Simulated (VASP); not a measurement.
# Te (P6/mmm) in VASP: a series of runs, part 2 of 2

VASP 6.6.1.

## 4. Single point, LDA (30.31 Å³/atom)

This run uses another cell than the first one, of 30.31 Å³/atom.

Contents of INCAR:

```
PREC = Accurate ; ENCUT = 520
EDIFF = 1E-6 ; ISMEAR = -1
SIGMA = 0.1 ; LREAL = False
LASPH = True ; NELM = 100
ALGO = Normal ; ISIF = 2
LWAVE = False ; LCHARG = False
GGA = CA ; NBANDS = 16
```

Contents of KPOINTS:

```
regular mesh
0
Gamma
  8 8 11
```

Contents of POSCAR:

```
Te
1.0
    5.6000221452      0.0000000000      0.0000000000
   -2.8000110726      4.8497614395      0.0000000000
    0.0000000000      0.0000000000      3.3480265352
Te
3
Direct
    1.0000000000      0.0000000000      0.0000000000
    0.3333333333      0.6666666667      0.5000000000
    0.6666666667      0.3333333333      0.5000000000
```

Potentials or basis: VASP PAW LDA potentials, release 64 (Te).

Launch:

```sh
> cat potpaw_LDA.64/Te/POTCAR > POTCAR
> mpirun -np 1 vasp_std > vasp.out
```

OUTCAR:

```text
PREC = Accurate
   ENCUT = 520
   EDIFF = 1E-6
   ISMEAR = -1
   LREAL = False
   LASPH = True
   NELM = 100
   ISIF = 2
   GGA = CA

 ion  position               nearest neighbor table
   1  0.000  0.000  0.000-   2 3.64   3 3.64   2 3.64   3 3.64   3 3.64   3 3.64   2 3.64   2 3.64
                             3 3.64   3 3.64   2 3.64   2 3.64
   2  0.333  0.667  0.500-   3 3.23   3 3.23   3 3.23   1 3.64   1 3.64   1 3.64   1 3.64   1 3.64
                             1 3.64
   3  0.667  0.333  0.500-   2 3.23   2 3.23   2 3.23   1 3.64   1 3.64   1 3.64   1 3.64   1 3.64
                             1 3.64

  LATTYP: Found a hexagonal cell.
 ALAT       =     5.6000221452
 C/A-ratio  =     0.5978595171

  Lattice vectors:

 A1 = (   5.6000221452,   0.0000000000,   0.0000000000)
 A2 = (  -2.8000110726,   4.8497614395,   0.0000000000)
 A3 = (   0.0000000000,   0.0000000000,   3.3480265352)

Analysis of symmetry for initial positions (statically):
=====================================================================
 Subroutine PRICEL returns:
 Original cell was already a primitive cell.

 Routine SETGRP: Setting up the symmetry group for a
 hexagonal supercell.

 Subroutine GETGRP returns: Found 24 space group operations
 (whereof 24 operations were pure point group operations)
 out of a pool of 24 trial point group operations.

The static configuration has the point symmetry D_6h.

Analysis of symmetry for dynamics (positions and initial velocities):
=====================================================================
 Subroutine PRICEL returns:
 Original cell was already a primitive cell.

 Routine SETGRP: Setting up the symmetry group for a
 hexagonal supercell.

 Subroutine GETGRP returns: Found 24 space group operations
 (whereof 24 operations were pure point group operations)
 out of a pool of 24 trial point group operations.

The dynamic configuration has the point symmetry D_6h.

 Subroutine INISYM returns: Found 24 space group operations
 (whereof 24 operations are pure point group operations),
 and found     1 'primitive' translations

----------------------------------------------------------------------------------------

                                     Primitive cell

  volume of cell :      90.9283

  direct lattice vectors                    reciprocal lattice vectors
     5.600022145  0.000000000  0.000000000     0.178570722  0.103097855  0.000000000
    -2.800011073  4.849761439  0.000000000     0.000000000  0.206195709  0.000000000
     0.000000000  0.000000000  3.348026535     0.000000000  0.000000000  0.298683415

  length of vectors
     5.600022145  5.600022145  3.348026535     0.206195709  0.206195709  0.298683415

  position of ions in fractional coordinates (direct lattice)
     0.000000000  0.000000000  0.000000000
     0.333333333  0.666666667  0.500000000
     0.666666667  0.333333333  0.500000000

  ion indices of the primitive-cell ions
   primitive index   ion index
                 1           1
                 2           2
                 3           3

----------------------------------------------------------------------------------------

 KPOINTS: regular mesh

Automatic generation of k-mesh.
 Grid dimensions read from file:
 generate k-points for:    8    8   11

 Generating k-lattice:

  Cartesian coordinates                     Fractional coordinates (reciprocal lattice)
     0.022321340  0.012887232  0.000000000     0.125000000  0.000000000  0.000000000
     0.000000000  0.025774464  0.000000000     0.000000000  0.125000000  0.000000000
     0.000000000  0.000000000  0.027153038     0.000000000  0.000000000  0.090909091

  Length of vectors
     0.025774464  0.025774464  0.027153038

  Shift w.r.t. Gamma in fractional coordinates (k-lattice)
     0.000000000  0.000000000  0.000000000

 Subroutine IBZKPT returns following result:
 ===========================================

 Found     60 irreducible k-points:

 Following reciprocal coordinates:
            Coordinates               Weight
  0.000000  0.000000  0.000000      1.000000
  0.125000  0.000000  0.000000      6.000000
  0.250000  0.000000  0.000000      6.000000
  0.375000  0.000000  0.000000      6.000000
  0.500000  0.000000  0.000000      3.000000
  0.125000  0.125000  0.000000      6.000000
[... 16 lines left out ...]
  0.250000  0.000000  0.181818     12.000000
  0.375000  0.000000  0.181818     12.000000
 [... further k-points ...]
   k-points           NKPTS =     60   k-points in BZ     NKDIM =     60   number of bands    NBANDS=     16
   number of dos      NEDOS =    301   number of ions     NIONS =      3
   total plane-waves  NPLWV =  49392
   dimension x,y,z NGX =    42 NGY =   42 NGZ =   28
   dimension x,y,z NGXF=    84 NGYF=   84 NGZF=   56
   ions per type =               3
   NGX,Y,Z   is equivalent  to a cutoff of  12.47, 12.47, 13.90 a.u.
   NGXF,Y,Z  is equivalent  to a cutoff of  24.94, 24.94, 27.81 a.u.
 SYSTEM =  unknown system
   PREC   = accura    normal or accurate (medium, high low for compatibility)
   ISTART =      0    job   : 0-new  1-cont  2-samecut
   ICHARG =      2    charge: 1-file 2-atom 10-const
   ISPIN  =      1    spin polarized calculation?
   LNONCOLLINEAR =      F non collinear calculations
   LSORBIT =      F    spin-orbit coupling
   LASPH  =      T    aspherical Exc in radial PAW
   ENCUT  =  520.0 eV  38.22 Ry    6.18 a.u.  10.41 10.41  6.23*2*pi/ulx,y,z
   NELM   =    100;   NELMIN=  2; NELMDL= -5     # of ELM steps
   EDIFF  = 0.1E-05   stopping-criterion for ELM
   LREAL  =      F    real-space projection
   EDIFFG = 0.1E-04   stopping-criterion for IOM
   NSW    =      0    number of steps for IOM
   IBRION =     -1    ionic relax: 0-MD 1-quasi-New 2-CG
   NFREE  =      0    steps in history (QN), initial steepest desc. (CG)
   ISIF   =      2    stress and relaxation
   ISYM   =      2    0-nonsym 1-usesym 2-fastsym
   POTIM  = 0.5000    time-step for ionic-motion
   TEBEG  =    0.0;   TEEND  =   0.0 temperature during run
   PSTRESS=    0.0 pullay stress
   NELECT =      18.0000    total number of electrons
   NUPDOWN=      -1.0000    fix difference up-down
   EMIN   =  10.00;   EMAX   =-10.00  energy-range for DOS
   EFERMI =   0.00;   METHOD = LEGACY
   ISMEAR =    -1;   SIGMA  =   0.10  broadening in eV -4-tet -1-fermi 0-gaus
   EFERMI_NEDOS =   21; number of points for ismear=-14 and -15
   IALGO  =     38    algorithm
   IMIX   =      4    mixing-type and parameters
     AMIX     =   0.40;   BMIX     =  1.00
     AMIX_MAG =   1.60;   BMIX_MAG =  1.00
  volume/ion in A,a.u.               =      30.31       204.54
  Fermi-wavevector in a.u.,A,eV,Ry     =   0.954112  1.803010 12.385786  0.910330
  Thomas-Fermi vector in A             =   2.082829
   LORBIT       =      0    0 simple, 1 ext, 2 COOP (PROOUT), +10 PAW based schemes
   GGA     = CA    functional components
   LHFCALC =     F    Hartree Fock is set to
   AEXX    =    0.0000 exact exchange contribution
   IVDW    =     0    specifies the selected vdW correction
   LEPSILON=     F    determine dielectric tensor
   LRPA    =     F    only Hartree local field effects (RPA)
 non-spin polarized calculation
  energy-cutoff  :      520.00
  volume of cell :       90.93
 maximum number of plane-waves:      2472
 NGX is ok and might be reduce to    42

 number of electron      18.0000003 magnetization

 Free energy of the ion-electron system (eV)
  ---------------------------------------------------
  ext. energy  EPLUGINS =         0.00000000
  ---------------------------------------------------
  free energy    TOTEN  =       -10.44905359 eV

  energy without entropy =      -10.35761027  energy(sigma->0) =      -10.40333193

 E-fermi :   6.9314     XC(G=0):  -9.9558

 val. band max:        6.9147383606   @ k =   0.2500   0.2500   0.0000
 cond. band min:       6.9383993869   @ k =   0.1250   0.0000   0.4545
 fundamental gap:      0.0236610264
 Fermi energy:         6.9313577273

 k-point     1 :       0.0000    0.0000    0.0000
  band No.  band energies     occupation
      1      -6.6077      2.00000
      2      -3.4933      2.00000
      3      -3.4866      2.00000
      4       2.6194      2.00000
      5       2.6194      2.00000
      6       3.1001      2.00000
[... 8 lines left out ...]
     15      16.4090      0.00000
     16      16.4859      0.00000
[... 419 lines left out ...]
 k-point    24 :       0.3750    0.0000    0.1818
  band No.  band energies     occupation
      1      -5.5225      2.00000
      2      -4.3465      2.00000
      3      -3.6120      2.00000
      4       1.7981      2.00000
      5       3.5307      2.00000
      6       5.2680      2.00000
[... 8 lines left out ...]
     15      14.9580      0.00000
     16      15.3035      0.00000

 [... further k-points ...]
[... 5 lines left out ...]
  --------------------------------------------------------------------------------------
  -------------------------------------------------------------------------------------
  Total       -2.9360865     -2.9360865     -3.9110394      0.0000000      0.0000000      0.0000000
  in kB      -51.7345194    -51.7345194    -68.9134128      0.0000000      0.0000000      0.0000000
  external PRESSURE =     -57.4608172 kB  Pullay stress =       0.0000000 kB

 VOLUME and BASIS-vectors are now :
 -----------------------------------------------------------------------------
  energy-cutoff  :      520.00
  volume of cell :       90.93
      direct lattice vectors                 reciprocal lattice vectors
     5.600022145  0.000000000  0.000000000     0.178570722  0.103097855  0.000000000
    -2.800011073  4.849761439  0.000000000     0.000000000  0.206195709  0.000000000
     0.000000000  0.000000000  3.348026535     0.000000000  0.000000000  0.298683415

 POSITION                                       TOTAL-FORCE (eV/Angst)
 -----------------------------------------------------------------------------------
      0.00000      0.00000      0.00000         0.000000      0.000000     -0.000000
     -0.00000      3.23317      1.67401         0.000000     -0.000000      0.000000
      2.80001      1.61659      1.67401        -0.000000      0.000000     -0.000000
 -----------------------------------------------------------------------------------
    total drift:                               -0.000000      0.000000     -0.000000

  FREE ENERGIE OF THE ION-ELECTRON SYSTEM (eV)
  ---------------------------------------------------
  free  energy   TOTEN  =       -10.4490535901 eV

  energy  without entropy=      -10.3576102679  energy(sigma->0) =      -10.40333193
```

Run time: 32 s. Hardware: 1 thread of Intel Xeon 6975P-C (Granite Rapids), shared host; peak memory 0.21 GiB.

What came out:

* Free energy: -10.4491 eV
* Pressure: -5.7 GPa
* Band gap on the k mesh: zero (bands 9 and 10 overlap by 4.65 eV)

Stress tensor (GPa, compression positive):
```
-5.17  0.00  0.00
 0.00 -5.17  0.00
 0.00  0.00 -6.89
```

Levels at points of the mesh, in eV from the Fermi level:
```
           k point  band 7  band 8  band 9  band 10  band 11  band 12
(0.00, 0.00, 0.00)   -3.83    0.08    2.53     2.53     2.67     2.85
(0.50, 0.00, 0.00)   -0.24    0.12    0.36     1.21     1.36     2.38
```

Caveat: the cell stands under tension; spin-orbit coupling is left out, which moves the levels of the heavy elements.

## 5. Overview

| cell | gap on the mesh (eV) | pressure (GPa) |
| --- | --- | --- |
| a = 5.463, b = 5.463, c = 3.266 Å, angles 90.0, 90.0, 120.0°, 3 atoms | none | -2.4 |
| a = 5.533, b = 5.533, c = 3.308 Å, angles 90.0, 90.0, 120.0°, 3 atoms | none | -4.3 |
| a = 5.600, b = 5.600, c = 3.348 Å, angles 90.0, 90.0, 120.0°, 3 atoms | none | -5.7 |

Alike in all rows: task single point; level LDA; potentials or basis VASP PAW LDA potentials, release 64 (Te); no spin polarisation; k mesh 8 × 8 × 11; cutoff (eV) 520; smearing fermi-dirac 0.1 eV.

Caveats: spin-orbit coupling is left out, which moves the levels of the heavy elements; the cell stands under tension (at least some runs).

Total energies depend on the potentials used, so only differences within one code and one set of settings carry meaning.

The gap in the log of VASP goes by the Fermi energy; the results here count the filled bands.